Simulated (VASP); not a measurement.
# Pb (Fm-3m) in VASP: notebook, part 2 of 2

VASP 6.6.1.

## (4) Relaxation of cell and atoms, PBE

File INCAR:

```
SYSTEM = Pb
  PREC = Accurate
  ENCUT = 600
  EDIFF = 1E-7
  ISMEAR = 0
  SIGMA = 0.1
  LREAL = .False.
  LASPH = .True.
  NELM = 100
  ALGO = Normal
  ISIF = 3
  LWAVE = .False.
  LCHARG = .False.
  GGA = PE
  IBRION = 2
  NSW = 80
  EDIFFG = -0.05
```

File KPOINTS:

```
Automatic mesh
0
Gamma
  8 8 8
  0 0 0
```

File POSCAR:

```
Pb
1.0
    0.0000000000      1.9818218788      1.9818218788
    1.9818218788      0.0000000000      1.9818218788
    1.9818218788      1.9818218788      0.0000000000
Pb
1
Direct
    0.0000000000      0.0000000000      0.0000000000
```

Potentials or basis: VASP PAW PBE potentials, release 64 (Pb_d).

On the command line:

```
$ cat potpaw_PBE.64/Pb_d/POTCAR > POTCAR
$ mpirun -np 1 vasp_std > vasp.out
```

OUTCAR:

```text
SYSTEM = Pb
   PREC = Accurate
   ENCUT = 600
   EDIFF = 1E-7
   ISMEAR = 0
   LREAL = .False.
   LASPH = .True.
   NELM = 100
   ISIF = 3
   GGA = PE
   IBRION = 2
   NSW = 80
   EDIFFG = -0.05

 ion  position               nearest neighbor table
   1  0.000  0.000  0.000-

  LATTYP: Found a face centered cubic cell.
 ALAT       =     3.9636437576

  Lattice vectors:

 A1 = (   0.0000000000,   1.9818218788,   1.9818218788)
 A2 = (   1.9818218788,   0.0000000000,   1.9818218788)
 A3 = (   1.9818218788,   1.9818218788,   0.0000000000)

Analysis of symmetry for initial positions (statically):
=====================================================================
 Subroutine PRICEL returns:
 Original cell was already a primitive cell.

 Routine SETGRP: Setting up the symmetry group for a
 face centered cubic supercell.

 Subroutine GETGRP returns: Found 48 space group operations
 (whereof 48 operations were pure point group operations)
 out of a pool of 48 trial point group operations.

The static configuration has the point symmetry O_h .

Analysis of symmetry for dynamics (positions and initial velocities):
[... 128 lines left out ...]
     AMIX     =   0.40;   BMIX     =  1.00
     AMIX_MAG =   1.60;   BMIX_MAG =  1.00
  volume/ion in A,a.u.               =      15.57       105.06
  Fermi-wavevector in a.u.,A,eV,Ry     =   1.580191  2.986128 33.973793  2.497003
  Thomas-Fermi vector in A             =   2.680456
   LORBIT       =      0    0 simple, 1 ext, 2 COOP (PROOUT), +10 PAW based schemes
   GGA     = PE    functional components
   LHFCALC =     F    Hartree Fock is set to
   AEXX    =    0.0000 exact exchange contribution
   IVDW    =     0    specifies the selected vdW correction
   LEPSILON=     F    determine dielectric tensor
   LRPA    =     F    only Hartree local field effects (RPA)
 conjugate gradient relaxation of ions
 non-spin polarized calculation
 Gauss-broadening in eV      SIGMA  =   0.10
  energy-cutoff  :      600.00
  volume of cell :       15.57
 maximum number of plane-waves:       534
 NGX is ok and might be reduce to    24
   NGX = 11   NGY = 11   NGZ = 11

--------------------------------------- Ionic step        1  -------------------------------------------

 number of electron      14.0000002 magnetization

 Free energy of the ion-electron system (eV)
  ---------------------------------------------------
  ext. energy  EPLUGINS =         0.00000000
  ---------------------------------------------------
  free energy    TOTEN  =         0.69884268 eV

  energy without entropy =        0.70724399  energy(sigma->0) =        0.70304334

 E-fermi :  18.6121     XC(G=0): -13.8390

 val. band max:       18.4873641237   @ k =  -0.3750   0.5000   0.1250
 cond. band min:      18.6199838957   @ k =  -0.2500   0.1250   0.0000
 fundamental gap:      0.1326197720
 Fermi energy:        18.6121146305
[... 1235 lines left out ...]
--------------------------------------- Ionic step        7  -------------------------------------------

 number of electron      14.0000004 magnetization

 Free energy of the ion-electron system (eV)
  ---------------------------------------------------
  ext. energy  EPLUGINS =         0.00000000
  ---------------------------------------------------
  free energy    TOTEN  =        -3.57115786 eV

  energy without entropy =       -3.57049714  energy(sigma->0) =       -3.57082750

 E-fermi :   6.6068     XC(G=0):  -9.9384

 val. band max:        6.4803287267   @ k =   0.3750   0.2500   0.0000
 cond. band min:       6.8289575964   @ k =  -0.3750   0.2500   0.0000
 fundamental gap:      0.3486288697
 Fermi energy:         6.6068206564
[... 364 lines left out ...]
  FREE ENERGIE OF THE ION-ELECTRON SYSTEM (eV)
  ---------------------------------------------------
  free  energy   TOTEN  =        -3.5711578630 eV

  energy  without entropy=       -3.5704971389  energy(sigma->0) =       -3.57082750

 reached required accuracy - stopping structural energy minimisation
```

Run time: 35 s. Hardware: 1 thread of Intel Xeon Platinum 8259CL at 2.50GHz (Skylake/Cascade Lake), shared host; peak memory 0.14 GiB.

Results:

| Item | Value |
| --- | --- |
| Free energy | -3.5712 eV |
| Relaxed volume | 31.93 Å³/atom |
| Relaxed cell | a = 3.561 Å, b = 3.561 Å, c = 3.561 Å, α = 60.00°, β = 60.00°, γ = 60.00° |
| Space group after relaxing (to 0.1 Å) | Fm-3m (No. 225) |
| Energy gained by relaxing | 4270.0 meV/atom |
| Ionic steps | 7 |
| Pressure after relaxing | -0.1 GPa |
| Band gap on the k mesh | zero (bands 7 and 8 overlap by 8.29 eV) |

Step by step:
```csv
step,energy change (eV),largest force (eV/Å),pressure (GPa),volume (Å³)
1,0.0000,0.0000,168.23,15.57
2,-1.3432,0.0000,-20.32,89.08
3,-4.0335,0.0000,-6.32,41.15
4,-4.1445,0.0000,-5.37,38.14
5,-4.2247,0.0000,5.38,28.89
6,-4.2671,0.0000,-1.11,32.67
7,-4.2700,0.0000,-0.15,31.93
```

Final structure:
```
Pb
1.0
     0.00000    2.51803    2.51803
     2.51803    0.00000    2.51803
     2.51803    2.51803    0.00000
Pb
1
Cartesian
  0.0000 0.0000 0.0000
```

Levels at points of the mesh, in eV from the Fermi level:
```
           k point  band 5  band 6  band 7  band 8  band 9  band 10
(0.00, 0.00, 0.00)  -16.80  -11.30    7.13    7.13    7.13     9.84
(0.50, 0.00, 0.00)  -16.69   -7.97   -3.84    5.41    5.41     9.13
(0.50, 0.50, 0.00)  -16.66   -6.68   -2.96    2.10    2.10     5.34
```

Caveat: the volume moved by over 15 % at a fixed basis, so the end points are rough; spin-orbit coupling is left out, which moves the levels of the heavy elements.

## (5) The runs side by side

| task | cell | cutoff (eV) | gap on the mesh (eV) | pressure (GPa) |
| --- | --- | --- | --- | --- |
| single point | a = 2.803 Å, angles 60.0°, 1 atom | 520 | none | 168.1 |
| single point | a = 3.560 Å, angles 60.0°, 1 atom | 520 | none | 0.1 |
| relaxation of cell and atoms | relaxed from a = 2.803 Å, angles 60.0°, 1 atom | 600 | none | -0.1 |

Alike in all rows: level PBE; potentials or basis VASP PAW PBE potentials, release 64 (Pb_d); no spin polarisation; k mesh 8 × 8 × 8; smearing gaussian 0.1 eV.

Caveats: spin-orbit coupling is left out, which moves the levels of the heavy elements; the cell stands under pressure (at least some runs); the volume moved by over 15 % at a fixed basis, so the end points are rough (at least some runs).

Total energies depend on the potentials used, so only differences within one code and one set of settings carry meaning.

The gap in the log of VASP goes by the Fermi energy; the results here count the filled bands.